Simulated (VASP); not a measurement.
A run of VASP 6.6.1 is set up as follows.

Contents of INCAR:

```
SYSTEM = Ga30GeP32
ALGO     = Normal         ! electronic algorithm
EDIFF    = 1E-6           ! SCF threshold, eV
ENCUT    = 410            ! plane-wave cutoff, eV
GGA      = PS             ! functional
GGA_COMPAT= .FALSE.      
ISIF     = 2              ! what is computed and relaxed
ISMEAR   = -1             ! smearing method
ISYM     = 0            
LASPH    = .TRUE.         ! aspherical terms in the spheres
LCHARG   = .FALSE.        ! write CHGCAR
LREAL    = Auto         
LWAVE    = .FALSE.        ! write WAVECAR
NBANDS   = 319            ! bands
NELM     = 120            ! most SCF steps
PREC     = Accurate       ! precision mode
SIGMA    = 0.05           ! smearing width, eV
```

File KPOINTS:

```
Automatic mesh
0
Gamma
  1 1 1
  0.25 0.25 0.25
```

POSCAR

```
Ga30GeP32
1.0
   10.8769760000      0.0000000000      0.0000000000
    0.0000000000     10.8769760000      0.0000000000
    0.0000000000      0.0000000000     10.8769760000
Ga Ge P
30 1 32
Direct
    0.0007270000      0.0011210000      0.0009640000
    0.0051920000      0.0054610000      0.5045780000
    0.0010670000      0.4992030000      0.9997840000
    0.0050700000      0.4955650000      0.4985360000
    0.4989090000      0.0013650000      0.9997900000
    0.4951900000      0.0054200000      0.4985650000
    0.4997330000      0.5000940000      0.9988610000
    0.2490450000      0.2492900000      0.9993590000
    0.2510030000      0.7493130000      0.9994560000
    0.2491950000      0.7504970000      0.5017280000
    0.7489450000      0.2513110000      0.9994780000
    0.7501560000      0.2494180000      0.5017270000
    0.7504790000      0.7508350000      0.0004070000
    0.7509000000      0.7512760000      0.4997520000
    0.2534790000      0.0043510000      0.2540680000
    0.2469210000      0.0046990000      0.7464800000
    0.2475620000      0.4935790000      0.2538200000
    0.2559090000      0.4933810000      0.7423410000
    0.7508500000      0.0018540000      0.2513630000
    0.7498670000      0.0012480000      0.7499440000
    0.7503890000      0.5017630000      0.2505100000
    0.7500560000      0.4978890000      0.7505540000
    0.0040500000      0.2538320000      0.2540990000
    0.0044750000      0.2472000000      0.7464060000
    0.0015240000      0.7511020000      0.2513540000
    0.0009700000      0.7501050000      0.7500030000
    0.4932400000      0.2479210000      0.2539170000
    0.4931760000      0.2563610000      0.7423700000
    0.5014700000      0.7506520000      0.2505810000
    0.4976300000      0.7502390000      0.7505680000
    0.4936090000      0.4939000000      0.5067970000
    0.1249770000      0.1253350000      0.1262740000
    0.1351680000      0.1353350000      0.6156160000
    0.1253370000      0.6242920000      0.1262560000
    0.1253700000      0.6233720000      0.6252700000
    0.6239620000      0.1256590000      0.1263010000
    0.6230810000      0.1256660000      0.6252800000
    0.6246350000      0.6249130000      0.1242240000
    0.6239310000      0.6242070000      0.6236150000
    0.3745340000      0.3748520000      0.1240720000
    0.3573160000      0.3576050000      0.6028440000
    0.3745200000      0.8749550000      0.1256650000
    0.3743810000      0.8762830000      0.6249650000
    0.8746790000      0.3747780000      0.1256360000
    0.8760440000      0.3746440000      0.6249180000
    0.8750540000      0.8753340000      0.1255700000
    0.8756230000      0.8758860000      0.6249870000
    0.3647540000      0.1343180000      0.3838110000
    0.3746830000      0.1264150000      0.8724230000
    0.3756190000      0.6228990000      0.3760470000
    0.3732570000      0.6226860000      0.8728590000
    0.8761070000      0.1261110000      0.3756010000
    0.8753350000      0.1251060000      0.8748570000
    0.8765200000      0.6244510000      0.3752590000
    0.8745840000      0.6249260000      0.8744680000
    0.1340410000      0.3651460000      0.3837560000
    0.1261100000      0.3749000000      0.8724760000
    0.1257960000      0.8763580000      0.3755980000
    0.1247600000      0.8756930000      0.8748910000
    0.6226420000      0.3759250000      0.3760420000
    0.6224440000      0.3736680000      0.8728990000
    0.6241230000      0.8768970000      0.3752740000
    0.6246360000      0.8748920000      0.8744180000
```

Potentials or basis: VASP PAW PBE potentials, release 64 (Ga_d, Ge_d, P).

The run is started by

```console
$ cat potpaw_PBE.64/Ga_d/POTCAR potpaw_PBE.64/Ge_d/POTCAR potpaw_PBE.64/P/POTCAR > POTCAR
$ mpirun -np 1 vasp_std > vasp.out
```

Question: Estimate the band gap on the k mesh.

Answer: 0.01 eV.

Question: Predict the pressure.

Answer: -1.3 GPa.

Forces on the atoms (eV/Å):
```
Ga  -0.021 -0.023 -0.027
Ga  -0.006 -0.007 -0.007
Ga  -0.004  0.008 -0.025
Ga  -0.022 -0.022 -0.093
Ga   0.009 -0.004 -0.025
Ga  -0.019 -0.026 -0.091
Ga  -0.038 -0.039  0.002
Ga   0.001  0.001 -0.015
Ga  -0.122  0.000  0.004
Ga  -0.009 -0.017 -0.003
Ga   0.002 -0.122  0.003
Ga  -0.012 -0.003 -0.003
Ga  -0.014 -0.016 -0.029
Ga   0.004  0.001 -0.131
Ga  -0.053  0.003  0.007
Ga  -0.063 -0.020 -0.046
Ga  -0.050 -0.019 -0.017
Ga  -0.096  0.002 -0.012
Ga  -0.032 -0.033 -0.034
Ga  -0.010 -0.019 -0.019
Ga  -0.005 -0.004 -0.011
Ga   0.007 -0.021 -0.042
Ga   0.006 -0.053  0.007
Ga  -0.020 -0.067 -0.043
Ga  -0.031 -0.030 -0.033
Ga  -0.019 -0.007 -0.021
Ga  -0.020 -0.053 -0.020
Ga   0.000 -0.102 -0.014
Ga  -0.002 -0.004 -0.013
Ga  -0.024  0.009 -0.039
Ge   0.008  0.007 -0.092
P    0.009  0.004  0.015
P   -0.002  0.003 -0.060
P    0.062  0.011  0.015
P    0.032  0.011  0.026
P    0.010  0.061  0.016
P    0.006  0.033  0.028
P    0.018  0.023  0.016
P   -0.010 -0.014  0.103
P    0.020  0.018  0.028
P    0.168  0.165  0.126
P    0.033 -0.002  0.009
P    0.014  0.016  0.032
P   -0.003  0.035  0.010
P    0.014  0.012  0.031
P    0.024  0.027  0.029
P   -0.003 -0.004  0.040
P   -0.045  0.000  0.058
P    0.013  0.027  0.024
P    0.016  0.026  0.033
P    0.099 -0.003  0.004
P    0.010  0.012 -0.007
P    0.014  0.059  0.007
P    0.018  0.011  0.063
P    0.008  0.012  0.026
P   -0.004 -0.045  0.061
P    0.026  0.016  0.021
P    0.013  0.011 -0.009
P    0.057  0.012  0.009
P    0.025  0.016  0.035
P   -0.007  0.097  0.004
P    0.010  0.018  0.062
P    0.010  0.008  0.027
```

Caveat: the smearing spreads over this small gap; semilocal functionals underestimate gaps, and a narrow one can read as zero; the PAW data sets were made with another functional, which shifts forces and pressure a little.

Run time: the PBEsol single point behind this (63 atoms in its input) took 89 min of wall time on one MPI rank of AMD EPYC 7R13. The host was shared, so the time is rough.
